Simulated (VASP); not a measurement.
# AlH8 (I4/mmm) in VASP: further runs, part 2 of 2

VASP 6.6.1. Earlier steps stand in the parts before.

**4. Relaxation of cell and atoms, PBE**

The input, INCAR:

```
SYSTEM = AlH8
ALGO = Normal
EDIFF = 1E-6
EDIFFG = -0.04
ENCUT = 600
GGA = PE
IBRION = 2
ISIF = 3
ISMEAR = 0
LASPH = .TRUE.
LCHARG = .FALSE.
LREAL = .FALSE.
LWAVE = .FALSE.
NELM = 100
NSW = 90
PREC = Accurate
SIGMA = 0.1
```

The input, KPOINTS:

```
k-points
0
G
  6 6 6
  0 0 0
```

The input, POSCAR:

```
AlH8
1.0
   -3.4093735100      3.4093735100      1.5955304900
    3.4093735100     -3.4093735100      1.5955304900
    3.4093735100      3.4093735100     -1.5955304900
Al H
1 8
Direct
    0.0000000000      0.0000000000      0.0000000000
    0.3381524400      0.3381524400      0.6763048800
    0.6618475600      0.6618475600      0.3236951200
    0.6618475600      0.3381524400      0.0000000000
    0.0000000000      0.6707217700      0.6707217700
    0.3292782300      0.0000000000      0.3292782300
    0.6707217700      0.0000000000      0.6707217700
    0.0000000000      0.3292782300      0.3292782300
    0.3381524400      0.6618475600      0.0000000000
```

Potentials or basis: VASP PAW PBE potentials, release 64 (Al, H).

The run is started by

```bash
$ cat potpaw_PBE.64/Al/POTCAR potpaw_PBE.64/H/POTCAR > POTCAR
$ mpirun -np 1 vasp_std > vasp.out
```

OUTCAR:

```text
SYSTEM = AlH8
   EDIFF = 1E-6
   EDIFFG = -0.04
   ENCUT = 600
   GGA = PE
   IBRION = 2
   ISIF = 3
   ISMEAR = 0
   LASPH = .TRUE.
   LREAL = .FALSE.
   NELM = 100
   NSW = 90
   PREC = Accurate

 ion  position               nearest neighbor table
   1  0.000  0.000  0.000-
   2  0.338  0.338  0.676-
   3  0.662  0.662  0.324-
   4  0.662  0.338  0.000-
   5  0.000  0.671  0.671-
   6  0.329  0.000  0.329-
   7  0.671  0.000  0.671-
   8  0.000  0.329  0.329-
   9  0.338  0.662  0.000-

  LATTYP: Found a body centered tetragonal cell.
 ALAT       =     6.8187470200
 C/A-ratio  =     0.4679834830

  Lattice vectors:

 A1 = (  -3.4093735100,   3.4093735100,   1.5955304900)
 A2 = (   3.4093735100,  -3.4093735100,   1.5955304900)
 A3 = (   3.4093735100,   3.4093735100,  -1.5955304900)

Analysis of symmetry for initial positions (statically):
=====================================================================
 Subroutine PRICEL returns:
 Original cell was already a primitive cell.

 Routine SETGRP: Setting up the symmetry group for a
 body centered tetragonal supercell.

 Subroutine GETGRP returns: Found 16 space group operations
 (whereof 16 operations were pure point group operations)
 out of a pool of 16 trial point group operations.

The static configuration has the point symmetry D_4h.

Analysis of symmetry for dynamics (positions and initial velocities):
=====================================================================
 Subroutine PRICEL returns:
 Original cell was already a primitive cell.

 Routine SETGRP: Setting up the symmetry group for a
 body centered tetragonal supercell.

 Subroutine GETGRP returns: Found 16 space group operations
 (whereof 16 operations were pure point group operations)
 out of a pool of 16 trial point group operations.

The dynamic configuration has the point symmetry D_4h.
[... 129 lines left out ...]
   EFERMI_NEDOS =   21; number of points for ismear=-14 and -15
   IALGO  =     38    algorithm
   IMIX   =      4    mixing-type and parameters
     AMIX     =   0.40;   BMIX     =  1.00
     AMIX_MAG =   1.60;   BMIX_MAG =  1.00
  volume/ion in A,a.u.               =       8.24        55.62
  Fermi-wavevector in a.u.,A,eV,Ry     =   0.866498  1.637444 10.215513  0.750819
  Thomas-Fermi vector in A             =   1.984896
   LORBIT       =      0    0 simple, 1 ext, 2 COOP (PROOUT), +10 PAW based schemes
   GGA     = PE    functional components
   LHFCALC =     F    Hartree Fock is set to
   AEXX    =    0.0000 exact exchange contribution
   IVDW    =     0    specifies the selected vdW correction
   LEPSILON=     F    determine dielectric tensor
   LRPA    =     F    only Hartree local field effects (RPA)
 conjugate gradient relaxation of ions
 non-spin polarized calculation
 Gauss-broadening in eV      SIGMA  =   0.10
  energy-cutoff  :      600.00
  volume of cell :       74.18
 maximum number of plane-waves:      2492
 NGX is ok and might be reduce to    42

--------------------------------------- Ionic step        1  -------------------------------------------

 number of electron      11.0000000 magnetization

 Free energy of the ion-electron system (eV)
  ---------------------------------------------------
  ext. energy  EPLUGINS =         0.00000000
  ---------------------------------------------------
  free energy    TOTEN  =       -19.42331294 eV

  energy without entropy =      -19.41407828  energy(sigma->0) =      -19.41869561

------------------------ aborting loop because EDIFF is reached ----------------------------------------

  FORCE on cell =-STRESS in cart. coord.  units (eV):
  Direction    XX          YY          ZZ          XY          YZ          ZX
  --------------------------------------------------------------------------------------
  -------------------------------------------------------------------------------------
  Total       -9.1841102     -9.1841102     -9.1435908      0.0000000      0.0000000      0.0000000
  in kB     -198.3505471   -198.3505471   -197.4754436      0.0000000      0.0000000      0.0000000
  external PRESSURE =    -198.0588460 kB  Pullay stress =       0.0000000 kB
[... 1064 lines left out ...]
 k-point    24 :      -0.1667   -0.3333    0.1667
  band No.  band energies     occupation
      1      -7.7715      2.00000
      2      -5.3624      2.00000
      3      -3.1829      2.00000
      4      -3.1336      2.00000
      5      -1.3522      2.00000
      6      -0.2158      2.00000
      7       1.7311      0.00000
      8       6.6477      0.00000
      9       6.7870      0.00000
     10       8.5765      0.00000

 [... further k-points ...]

[... ionic steps 4 to 74 ...]

--------------------------------------- Ionic step       75  -------------------------------------------

 number of electron      11.0000000 magnetization

------------------------ aborting loop because EDIFF is reached ----------------------------------------
[... 81 lines left out ...]
--------------------------------------- Ionic step       77  -------------------------------------------

 number of electron      11.0000000 magnetization

 Free energy of the ion-electron system (eV)
  ---------------------------------------------------
  ext. energy  EPLUGINS =         0.00000000
  ---------------------------------------------------
  free energy    TOTEN  =       -26.66699113 eV

  energy without entropy =      -26.64415686  energy(sigma->0) =      -26.65557400

 E-fermi :  -2.8133     XC(G=0):  -5.8059

 val. band max:       -2.8243088748   @ k =   0.5000   0.3333   0.0000
 cond. band min:      -2.8111755338   @ k =   0.5000   0.0000  -0.0000
 fundamental gap:      0.0131333410
 Fermi energy:        -2.8132779368
[... 348 lines left out ...]
  FREE ENERGIE OF THE ION-ELECTRON SYSTEM (eV)
  ---------------------------------------------------
  free  energy   TOTEN  =       -26.6669911317 eV

  energy  without entropy=      -26.6441568593  energy(sigma->0) =      -26.65557400

 reached required accuracy - stopping structural energy minimisation
```

Wall time 27 min (1 thread of Intel Xeon Platinum 8559C (Emerald Rapids), shared host); peak memory 0.29 GiB.

Results:

| Property | Result |
| --- | --- |
| Free energy | -26.6670 eV |
| Relaxed volume | 13.92 Å³/atom |
| Relaxed cell | a = 5.662 Å, b = 5.662 Å, c = 5.662 Å, α = 100.09°, β = 100.09°, γ = 130.51° |
| Space group after relaxing (to 0.1 Å) | I4/mmm (No. 139) |
| Pressure after relaxing | -0.1 GPa |
| Largest force after relaxing | 0.005 eV/Å |
| Band gap on the k mesh | zero (an odd number of electrons rules out a gap without spin polarisation) |

Forces in eV/Å, atoms in the order of the input:
```
Al   0.000  0.000  0.000
H    0.003  0.003  0.000
H   -0.003 -0.003  0.000
H    0.003 -0.003  0.000
H   -0.004  0.000  0.000
H    0.000  0.004  0.000
H    0.000 -0.004  0.000
H    0.004  0.000  0.000
H   -0.003  0.003  0.000
```

Final structure:
```yaml
crystal:
  lattice:
    - [-3.63575, 3.63575, 2.36990]
    - [3.63575, -3.63575, 2.36990]
    - [3.63575, 3.63575, -2.36990]
  atoms:
    - { symbol: Al, position: [0.00000, 0.00000, 0.00000] }
    - { symbol: H, position: [0.16121, 0.16121, 0.32243] }
    - { symbol: H, position: [0.83879, 0.83879, 0.67757] }
    - { symbol: H, position: [0.83879, 0.16121, 0.00000] }
    - { symbol: H, position: [0.00000, 0.44849, 0.44849] }
    - { symbol: H, position: [0.55151, 0.00000, 0.55151] }
    - { symbol: H, position: [0.44849, 0.00000, 0.44849] }
    - { symbol: H, position: [0.00000, 0.55151, 0.55151] }
    - { symbol: H, position: [0.16121, 0.83879, 0.00000] }
```

Caveat: the k points lie up to 0.26 Å⁻¹ apart in the final cell, too coarse for converged energies and pressures of a metal; the volume moved by over 15 % at a fixed basis, so the end points are rough; an odd number of electrons without spin polarisation forces a metal; a magnetic or distorted state may lie lower.

**5. Summary**

```csv
task,cell,cutoff (eV),gap on the mesh (eV),pressure (GPa),largest force (eV/Å)
single point,"a = 5.079 Å, angles 95.7, 95.7, 143.4°, 9 atoms, atomic positions A",520,none,-19.9,0.60
single point,"a = 5.273 Å, angles 96.1, 96.1, 141.9°, 9 atoms, atomic positions B",520,none,0.1,0.01
relaxation of cell and atoms,"relaxed from a = 5.079 Å, angles 95.7, 95.7, 143.4°, 9 atoms, atomic positions A",600,none,-0.1,-
```

Alike in all rows: level PBE; potentials or basis VASP PAW PBE potentials, release 64 (Al, H); no spin polarisation; k mesh 6 × 6 × 6; smearing gaussian 0.1 eV.

Caveats: some runs use coarse meshes; an odd number of electrons without spin polarisation forces a metal; a magnetic or distorted state may lie lower; the volume moved by over 15 % at a fixed basis, so the end points are rough (at least some runs).

Total energies depend on the potentials used, so only differences within one code and one set of settings carry meaning.

The gap in the log of VASP goes by the Fermi energy; the results here count the filled bands.